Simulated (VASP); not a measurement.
# SrMn3 (Pm-3m) in VASP: notebook

Runs on SrMn3. Level: PBE. Tasks: single point.

Program: VASP 6.6.1. These are calculated values, not measurements. Logs are shortened: lines on timing, memory, paths and dates and some standing lists are left out, and cuts for length are marked.

### 1 The cell of the first run

The structure is cubic, space group Pm-3m (No. 221). The conventional cell has a = 4.278 Å, b = 4.278 Å, c = 4.278 Å, α = 90.00°, β = 90.00°, γ = 90.00°. Within 4.0 Å of Sr (site symmetry m-3m) lie 12 Mn at 3.02 Å. Within 4.0 Å of Mn (site symmetry 4/mmm) lie 4 Sr at 3.02 Å and 8 Mn at 3.02 Å.

### 2 Single point, PBE

Input file INCAR:

```
SYSTEM = SrMn3
PREC = Accurate ; ENCUT = 520
EDIFF = 1E-6 ; ISMEAR = 0
SIGMA = 0.05 ; LREAL = .FALSE.
LASPH = .TRUE. ; NELM = 100
ALGO = Normal ; ISIF = 2
LWAVE = .FALSE. ; LCHARG = .FALSE.
GGA = PE ; NBANDS = 32
```

Input file KPOINTS:

```
regular mesh
0
G
  8 8 8
  0 0 0
```

Input file POSCAR:

```
SrMn3
1.0
    4.2779027837      0.0000000000      0.0000000000
    0.0000000000      4.2779027837      0.0000000000
    0.0000000000      0.0000000000      4.2779027837
Sr Mn
1 3
Direct
    0.0000000000      0.0000000000      0.0000000000
    0.0000000000      0.5000000000      0.5000000000
    0.5000000000      0.5000000000      0.0000000000
    0.5000000000      0.0000000000      0.5000000000
```

Potentials or basis: VASP PAW PBE potentials, release 64 (Sr_sv, Mn_pv).

On the command line:

```sh
cat potpaw_PBE.64/Sr_sv/POTCAR potpaw_PBE.64/Mn_pv/POTCAR > POTCAR
mpirun -np 1 vasp_std > vasp.out
```

OUTCAR:

```text
SYSTEM = SrMn3
   PREC = Accurate
   ENCUT = 520
   EDIFF = 1E-6
   ISMEAR = 0
   LREAL = .FALSE.
   LASPH = .TRUE.
   NELM = 100
   ISIF = 2
   GGA = PE

 ion  position               nearest neighbor table
   1  0.000  0.000  0.000-   2 3.02   3 3.02   4 3.02   2 3.02   4 3.02   2 3.02   3 3.02   2 3.02
                             3 3.02   4 3.02   4 3.02   3 3.02
   2  0.000  0.500  0.500-   1 3.02   3 3.02   4 3.02   1 3.02   3 3.02   1 3.02   4 3.02   1 3.02
                             3 3.02   4 3.02   3 3.02   4 3.02
   3  0.500  0.500  0.000-   1 3.02   2 3.02   4 3.02   2 3.02   4 3.02   1 3.02   4 3.02   4 3.02
                             1 3.02   2 3.02   2 3.02   1 3.02
   4  0.500  0.000  0.500-   1 3.02   2 3.02   3 3.02   1 3.02   3 3.02   2 3.02   3 3.02   3 3.02
                             1 3.02   2 3.02   1 3.02   2 3.02

  LATTYP: Found a simple cubic cell.
 ALAT       =     4.2779027837

  Lattice vectors:

 A1 = (   4.2779027837,   0.0000000000,   0.0000000000)
 A2 = (   0.0000000000,   4.2779027837,   0.0000000000)
 A3 = (   0.0000000000,   0.0000000000,   4.2779027837)

Analysis of symmetry for initial positions (statically):
=====================================================================
 Subroutine PRICEL returns:
 Original cell was already a primitive cell.

 Routine SETGRP: Setting up the symmetry group for a
 simple cubic supercell.

 Subroutine GETGRP returns: Found 48 space group operations
 (whereof 48 operations were pure point group operations)
 out of a pool of 48 trial point group operations.

The static configuration has the point symmetry O_h .

Analysis of symmetry for dynamics (positions and initial velocities):
=====================================================================
 Subroutine PRICEL returns:
 Original cell was already a primitive cell.

 Routine SETGRP: Setting up the symmetry group for a
 simple cubic supercell.

 Subroutine GETGRP returns: Found 48 space group operations
 (whereof 48 operations were pure point group operations)
 out of a pool of 48 trial point group operations.

The dynamic configuration has the point symmetry O_h .

 Subroutine INISYM returns: Found 48 space group operations
 (whereof 48 operations are pure point group operations),
 and found     1 'primitive' translations

----------------------------------------------------------------------------------------

                                     Primitive cell

[... 94 lines left out ...]
   EDIFF  = 0.1E-05   stopping-criterion for ELM
   LREAL  =      F    real-space projection
   EDIFFG = 0.1E-04   stopping-criterion for IOM
   NSW    =      0    number of steps for IOM
   IBRION =     -1    ionic relax: 0-MD 1-quasi-New 2-CG
   NFREE  =      0    steps in history (QN), initial steepest desc. (CG)
   ISIF   =      2    stress and relaxation
   ISYM   =      2    0-nonsym 1-usesym 2-fastsym
   POTIM  = 0.5000    time-step for ionic-motion
   TEBEG  =    0.0;   TEEND  =   0.0 temperature during run
   PSTRESS=    0.0 pullay stress
   NELECT =      49.0000    total number of electrons
   NUPDOWN=      -1.0000    fix difference up-down
   EMIN   =  10.00;   EMAX   =-10.00  energy-range for DOS
   EFERMI =   0.00;   METHOD = LEGACY
   ISMEAR =     0;   SIGMA  =   0.05  broadening in eV -4-tet -1-fermi 0-gaus
   EFERMI_NEDOS =   21; number of points for ismear=-14 and -15
   IALGO  =     38    algorithm
   IMIX   =      4    mixing-type and parameters
     AMIX     =   0.40;   BMIX     =  1.00
     AMIX_MAG =   1.60;   BMIX_MAG =  1.00
  volume/ion in A,a.u.               =      19.57       132.08
  Fermi-wavevector in a.u.,A,eV,Ry     =   1.400369  2.646314 26.681494  1.961034
  Thomas-Fermi vector in A             =   2.523337
   LORBIT       =      0    0 simple, 1 ext, 2 COOP (PROOUT), +10 PAW based schemes
   GGA     = PE    functional components
   LHFCALC =     F    Hartree Fock is set to
   AEXX    =    0.0000 exact exchange contribution
   IVDW    =     0    specifies the selected vdW correction
   LEPSILON=     F    determine dielectric tensor
   LRPA    =     F    only Hartree local field effects (RPA)
 non-spin polarized calculation
 Gauss-broadening in eV      SIGMA  =   0.05
  energy-cutoff  :      520.00
  volume of cell :       78.29
 maximum number of plane-waves:      2176
 NGX is ok and might be reduce to    32
   NGX = 15   NGY = 15   NGZ = 15

 number of electron      49.0000096 magnetization

 Free energy of the ion-electron system (eV)
  ---------------------------------------------------
  ext. energy  EPLUGINS =         0.00000000
  ---------------------------------------------------
  free energy    TOTEN  =       -21.18121805 eV

  energy without entropy =      -21.15319820  energy(sigma->0) =      -21.16720813

 E-fermi :   4.6033     XC(G=0): -10.8695

 val. band max:        4.5933338015   @ k =   0.2500   0.2500   0.2500
 cond. band min:       4.6061431561   @ k =   0.3750   0.3750   0.1250
 fundamental gap:      0.0128093546
 Fermi energy:         4.6032591642

 k-point     1 :       0.0000    0.0000    0.0000
  band No.  band energies     occupation
      1     -43.0327      2.00000
      2     -43.0327      2.00000
      3     -43.0327      2.00000
      4     -42.9206      2.00000
      5     -42.9206      2.00000
      6     -42.9206      2.00000
[... 829 lines left out ...]
     31       6.6476      0.00000
     32       6.8448      0.00000

 [... further k-points ...]

------------------------ aborting loop because EDIFF is reached ----------------------------------------

  FORCE on cell =-STRESS in cart. coord.  units (eV):
  Direction    XX          YY          ZZ          XY          YZ          ZX
  --------------------------------------------------------------------------------------
  -------------------------------------------------------------------------------------
  Total       -6.3267576     -6.3267576     -6.3267576     -0.0000000      0.0000000     -0.0000000
  in kB     -129.4789140   -129.4789140   -129.4789140     -0.0000000      0.0000000     -0.0000000
  external PRESSURE =    -129.4789140 kB  Pullay stress =       0.0000000 kB

 VOLUME and BASIS-vectors are now :
 -----------------------------------------------------------------------------
  energy-cutoff  :      520.00
  volume of cell :       78.29
      direct lattice vectors                 reciprocal lattice vectors
     4.277902784  0.000000000  0.000000000     0.233759403  0.000000000  0.000000000
     0.000000000  4.277902784  0.000000000     0.000000000  0.233759403  0.000000000
     0.000000000  0.000000000  4.277902784     0.000000000  0.000000000  0.233759403

 POSITION                                       TOTAL-FORCE (eV/Angst)
 -----------------------------------------------------------------------------------
      0.00000      0.00000      0.00000         0.000000      0.000000      0.000000
      0.00000      2.13895      2.13895         0.000000      0.000000      0.000000
      2.13895      2.13895      0.00000         0.000000      0.000000      0.000000
      2.13895      0.00000      2.13895         0.000000      0.000000      0.000000
 -----------------------------------------------------------------------------------
    total drift:                                0.000000     -0.000000     -0.000000

  FREE ENERGIE OF THE ION-ELECTRON SYSTEM (eV)
  ---------------------------------------------------
  free  energy   TOTEN  =       -21.1812180513 eV

  energy  without entropy=      -21.1531982009  energy(sigma->0) =      -21.16720813
```

OSZICAR:

```text
N       E                     dE             d eps       ncg     rms          rms(c)
DAV:   1     0.582455637664E+03    0.58246E+03   -0.27720E+04  2248   0.179E+03
DAV:   2     0.129738181377E+02   -0.56948E+03   -0.55368E+03  2248   0.525E+02
DAV:   3    -0.267774912733E+02   -0.39751E+02   -0.36646E+02  2888   0.140E+02
DAV:   4    -0.287144344608E+02   -0.19369E+01   -0.18538E+01  3248   0.251E+01
DAV:   5    -0.287787861767E+02   -0.64352E-01   -0.64304E-01  3008   0.444E+00    0.647E+01
DAV:   6    -0.365151951315E+02   -0.77364E+01   -0.22651E+02  2808   0.976E+01    0.444E+01
DAV:   7    -0.212466574046E+02    0.15269E+02   -0.10376E+02  2624   0.610E+01    0.108E+01
DAV:   8    -0.212125514095E+02    0.34106E-01   -0.23072E+00  2672   0.693E+00    0.798E+00
DAV:   9    -0.212066993769E+02    0.58520E-02   -0.94757E-02  3328   0.144E+00    0.530E+00
DAV:  10    -0.211810522979E+02    0.25647E-01   -0.14054E-01  2728   0.240E+00    0.106E+00
DAV:  11    -0.211812726968E+02   -0.22040E-03   -0.28955E-03  2736   0.313E-01    0.374E-01
DAV:  12    -0.211812431490E+02    0.29548E-04   -0.19972E-04  2896   0.891E-02    0.190E-01
DAV:  13    -0.211812231910E+02    0.19958E-04   -0.32581E-05  2752   0.298E-02    0.104E-01
DAV:  14    -0.211812178278E+02    0.53632E-05   -0.22652E-05  2472   0.200E-02    0.247E-02
DAV:  15    -0.211812180513E+02   -0.22342E-06   -0.13916E-06  1664   0.758E-03
   1 F= -.21181218E+02 E0= -.21167208E+02  d E =-.280199E-01
```

stdout:

```text
POSCAR found type information on POSCAR SrMn
 POSCAR found :  2 types and       4 ions
 scaLAPACK will be used
 LDA part: xc-table for (Slater+PW92), standard interpolation
 POSCAR, INCAR and KPOINTS ok, starting setup
 FFT: planning ... GRIDC
 FFT: planning ... GRID_SOFT
 FFT: planning ... GRID
 WAVECAR not read
 entering main loop
```

Run time: 28 s. Hardware: 1 thread of Intel Xeon 6975P-C (Granite Rapids), shared host; peak memory 0.22 GiB.

Results:

| Quantity | Value |
| --- | --- |
| Free energy | -21.1812 eV |
| Pressure | -12.9 GPa |
| Band gap on the k mesh | zero (an odd number of electrons rules out a gap without spin polarisation) |

Caveat: the cell stands under tension; the run has no spin polarisation. Spin polarisation is off, so any magnetic state and its effect on volume and gap are missing.

### 3 Single point, PBE, collinear spin, ferromagnetic start (19.57 Å³/atom)

Input file INCAR:

```
ALGO = Normal
EDIFF = 1E-6
ENCUT = 520
GGA = PE
ISIF = 2
ISMEAR = 0
ISPIN = 2
LASPH = T
LCHARG = T
LELF = T
LMAXMIX = 4
LORBIT = 11
LREAL = F
LVHAR = T
LWAVE = F
MAGMOM = 0 3.9 3.9 3.9
NBANDS = 36
NELM = 150
PREC = Accurate
SIGMA = 0.05
```

Input file KPOINTS:

```
k-points
0
Gamma
  8 8 8
```

POSCAR is that of step 2.

Potentials or basis: VASP PAW PBE potentials, release 64 (Sr_sv, Mn_pv).

On the command line:

```sh
cat potpaw_PBE.64/Sr_sv/POTCAR potpaw_PBE.64/Mn_pv/POTCAR > POTCAR
mpirun -np 1 vasp_std > vasp.out
```

OUTCAR:

```text
EDIFF = 1E-6
   ENCUT = 520
   GGA = PE
   ISIF = 2
   ISMEAR = 0
   ISPIN = 2
   LASPH = T
   LORBIT = 11
   LREAL = F
   NELM = 150
   PREC = Accurate

 ion  position               nearest neighbor table
   1  0.000  0.000  0.000-   2 3.02   3 3.02   4 3.02   2 3.02   4 3.02   2 3.02   3 3.02   2 3.02
                             3 3.02   4 3.02   4 3.02   3 3.02
   2  0.000  0.500  0.500-   1 3.02   3 3.02   4 3.02   1 3.02   3 3.02   1 3.02   4 3.02   1 3.02
                             3 3.02   4 3.02   3 3.02   4 3.02
   3  0.500  0.500  0.000-   1 3.02   2 3.02   4 3.02   2 3.02   4 3.02   1 3.02   4 3.02   4 3.02
                             1 3.02   2 3.02   2 3.02   1 3.02
   4  0.500  0.000  0.500-   1 3.02   2 3.02   3 3.02   1 3.02   3 3.02   2 3.02   3 3.02   3 3.02
                             1 3.02   2 3.02   1 3.02   2 3.02

  LATTYP: Found a simple cubic cell.
 ALAT       =     4.2779027837

  Lattice vectors:

 A1 = (   4.2779027837,   0.0000000000,   0.0000000000)
 A2 = (   0.0000000000,   4.2779027837,   0.0000000000)
[... 2085 lines left out ...]

  FORCE on cell =-STRESS in cart. coord.  units (eV):
  Direction    XX          YY          ZZ          XY          YZ          ZX
  --------------------------------------------------------------------------------------
  -------------------------------------------------------------------------------------
  Total        0.1392722      0.1392722      0.1392722      0.0000000      0.0000000     -0.0000000
  in kB        2.8502455      2.8502455      2.8502455      0.0000000      0.0000000     -0.0000000
  external PRESSURE =       2.8502455 kB  Pullay stress =       0.0000000 kB

 VOLUME and BASIS-vectors are now :
 -----------------------------------------------------------------------------
  energy-cutoff  :      520.00
  volume of cell :       78.29
      direct lattice vectors                 reciprocal lattice vectors
     4.277902784  0.000000000  0.000000000     0.233759403  0.000000000  0.000000000
     0.000000000  4.277902784  0.000000000     0.000000000  0.233759403  0.000000000
     0.000000000  0.000000000  4.277902784     0.000000000  0.000000000  0.233759403

 POSITION                                       TOTAL-FORCE (eV/Angst)
 -----------------------------------------------------------------------------------
      0.00000      0.00000      0.00000         0.000000      0.000000      0.000000
      0.00000      2.13895      2.13895         0.000000      0.000000      0.000000
      2.13895      2.13895      0.00000         0.000000      0.000000      0.000000
      2.13895      0.00000      2.13895         0.000000      0.000000      0.000000
 -----------------------------------------------------------------------------------
    total drift:                                0.000000     -0.000000     -0.000000

  FREE ENERGIE OF THE ION-ELECTRON SYSTEM (eV)
  ---------------------------------------------------
  free  energy   TOTEN  =       -25.1209516304 eV

  energy  without entropy=      -25.1162432741  energy(sigma->0) =      -25.11859745

 total charge

# of ion       s       p       d       tot
------------------------------------------
    1        2.077   5.733   0.415   8.225
    2        0.323   6.147   4.991  11.461
    3        0.323   6.147   4.991  11.461
    4        0.323   6.147   4.991  11.461
--------------------------------------------------
tot          3.045  24.175  15.389  42.609

 magnetization (x)

# of ion       s       p       d       tot
------------------------------------------
    1       -0.014   0.019  -0.073  -0.068
    2        0.004   0.005   3.463   3.472
    3        0.004   0.005   3.463   3.472
    4        0.004   0.005   3.463   3.472
--------------------------------------------------
tot         -0.003   0.033  10.317  10.347
```

OSZICAR:

```text
N       E                     dE             d eps       ncg     rms          rms(c)
DAV:   1     0.584619980812E+03    0.58462E+03   -0.27793E+04  5064   0.159E+03
DAV:   2     0.915773123438E+01   -0.57546E+03   -0.55446E+03  5048   0.476E+02
DAV:   3    -0.272515688118E+02   -0.36409E+02   -0.34742E+02  5736   0.129E+02
DAV:   4    -0.288922012219E+02   -0.16406E+01   -0.16289E+01  7296   0.216E+01
DAV:   5    -0.289271349590E+02   -0.34934E-01   -0.34914E-01  6616   0.294E+00    0.485E+01
DAV:   6    -0.296346819749E+02   -0.70755E+00   -0.85600E+01  5648   0.578E+01    0.284E+01
DAV:   7    -0.250362839323E+02    0.45984E+01   -0.25287E+01  5352   0.363E+01    0.115E+01
DAV:   8    -0.251520625561E+02   -0.11578E+00   -0.85627E-01  5844   0.374E+00    0.765E+00
DAV:   9    -0.251110393462E+02    0.41023E-01   -0.21948E-01  6400   0.213E+00    0.348E+00
DAV:  10    -0.251211677717E+02   -0.10128E-01   -0.21339E-02  5668   0.845E-01    0.178E+00
DAV:  11    -0.251207654362E+02    0.40234E-03   -0.12860E-02  6108   0.560E-01    0.605E-01
DAV:  12    -0.251208705051E+02   -0.10507E-03   -0.19039E-03  6784   0.202E-01    0.162E-01
DAV:  13    -0.251209285471E+02   -0.58042E-04   -0.24081E-04  5812   0.744E-02    0.158E-01
DAV:  14    -0.251209480023E+02   -0.19455E-04   -0.11372E-04  5956   0.529E-02    0.597E-02
DAV:  15    -0.251209516262E+02   -0.36240E-05   -0.24146E-05  5612   0.192E-02    0.146E-02
DAV:  16    -0.251209516304E+02   -0.42073E-08   -0.16710E-06  4008   0.797E-03
   1 F= -.25120952E+02 E0= -.25118597E+02  d E =-.470836E-02  mag=    10.6531
```

Run time: 60 s. Hardware: 1 thread of Intel Xeon 6975P-C (Granite Rapids), shared host; peak memory 0.3 GiB.

Results:

```
Free energy                                           : -25.1210 eV
Pressure                                              : 0.3 GPa
Net moment                                            : 10.65 μB per cell
Site moments                                          : Sr -0.07; Mn +3.47 μB
Valence electrons inside the program's atomic spheres : Sr 8.22; Mn 11.46
```

Levels at points of the mesh, in eV from the Fermi level:
Spin up:
| k point | band 27 | band 28 | band 29 | band 30 | band 31 | band 32 | band 33 | band 34 |
| --- | --- | --- | --- | --- | --- | --- | --- | --- |
| (0.00, 0.00, 0.00) | -0.69 | -0.69 | -0.69 | 2.25 | 2.25 | 2.25 | 2.65 | 2.65 |
| (0.50, 0.00, 0.00) | -1.60 | -1.60 | -1.25 | -0.69 | 2.08 | 2.08 | 2.51 | 5.47 |
| (0.50, 0.50, 0.00) | -1.71 | -1.70 | -1.30 | -0.77 | 0.56 | 0.56 | 3.21 | 3.21 |
| (0.50, 0.50, 0.50) | -0.89 | -0.89 | -0.50 | 1.20 | 1.20 | 1.20 | 1.34 | 1.34 |
Spin down:
| k point | band 16 | band 17 | band 18 | band 19 | band 20 | band 21 | band 22 | band 23 |
| --- | --- | --- | --- | --- | --- | --- | --- | --- |
| (0.00, 0.00, 0.00) | -1.88 | -0.80 | -0.61 | -0.61 | -0.61 | 1.25 | 1.25 | 1.25 |
| (0.50, 0.00, 0.00) | -0.94 | -0.29 | 0.01 | 0.07 | 0.07 | 0.44 | 0.44 | 0.53 |
| (0.50, 0.50, 0.00) | -1.35 | -1.09 | -0.04 | 0.25 | 0.25 | 0.38 | 0.38 | 0.90 |
| (0.50, 0.50, 0.50) | -2.18 | -0.55 | -0.17 | 0.77 | 0.77 | 0.77 | 1.40 | 1.40 |

### 4 Single point, PBE, collinear spin, ferromagnetic start

Input file INCAR:

```
  PREC = Accurate
  ENCUT = 520
  EDIFF = 1E-7
  ISMEAR = 0
  SIGMA = 0.05
  LREAL = False
  LASPH = True
  NELM = 150
  ALGO = Normal
  ISIF = 2
  LWAVE = False
  LCHARG = False
  ISPIN = 2
  MAGMOM = 0 0.5 0.5 0.5
  LORBIT = 11
  LMAXMIX = 4
  GGA = PE
  NBANDS = 36
```

Input file KPOINTS:

```
Automatic mesh
0
Gamma
  8 8 8
```

POSCAR is that of step 3.

On the command line:

```sh
cat potpaw_PBE.64/Sr_sv/POTCAR potpaw_PBE.64/Mn_pv/POTCAR > POTCAR
mpirun -np 1 vasp_std > vasp.out
```

It took 65 s on 1 thread of Intel Xeon 6975P-C (Granite Rapids), shared host; peak memory 0.3 GiB.

It converged, with:

| Property | Result |
| --- | --- |
| Free energy | -25.1210 eV |
| Pressure | 0.3 GPa |
| Net moment | 10.65 μB per cell |
| Site moments | Sr -0.07; Mn +3.47 μB |
| Valence electrons inside the program's atomic spheres | Sr 8.22; Mn 11.46 |

Levels at points of the mesh, in eV from the Fermi level:
Spin up:
```csv
k point,band 28,band 29,band 30,band 31,band 32,band 33
"(0.00, 0.00, 0.00)",-0.69,-0.69,2.25,2.25,2.25,2.65
"(0.50, 0.00, 0.00)",-1.60,-1.25,-0.69,2.08,2.08,2.51
"(0.50, 0.50, 0.00)",-1.70,-1.30,-0.77,0.56,0.56,3.21
"(0.50, 0.50, 0.50)",-0.89,-0.50,1.20,1.20,1.20,1.34
```
Spin down:
| k point | band 15 | band 16 | band 17 | band 18 | band 19 | band 20 | band 21 | band 22 | band 23 | band 24 |
| --- | --- | --- | --- | --- | --- | --- | --- | --- | --- | --- |
| (0.00, 0.00, 0.00) | -1.88 | -1.88 | -0.80 | -0.61 | -0.61 | -0.61 | 1.25 | 1.25 | 1.25 | 2.27 |
| (0.50, 0.00, 0.00) | -3.24 | -0.94 | -0.29 | 0.01 | 0.07 | 0.07 | 0.44 | 0.44 | 0.53 | 1.23 |
| (0.50, 0.50, 0.00) | -1.35 | -1.35 | -1.09 | -0.04 | 0.25 | 0.25 | 0.38 | 0.38 | 0.90 | 0.93 |
| (0.50, 0.50, 0.50) | -2.18 | -2.18 | -0.55 | -0.17 | 0.77 | 0.77 | 0.77 | 1.40 | 1.40 | 1.40 |
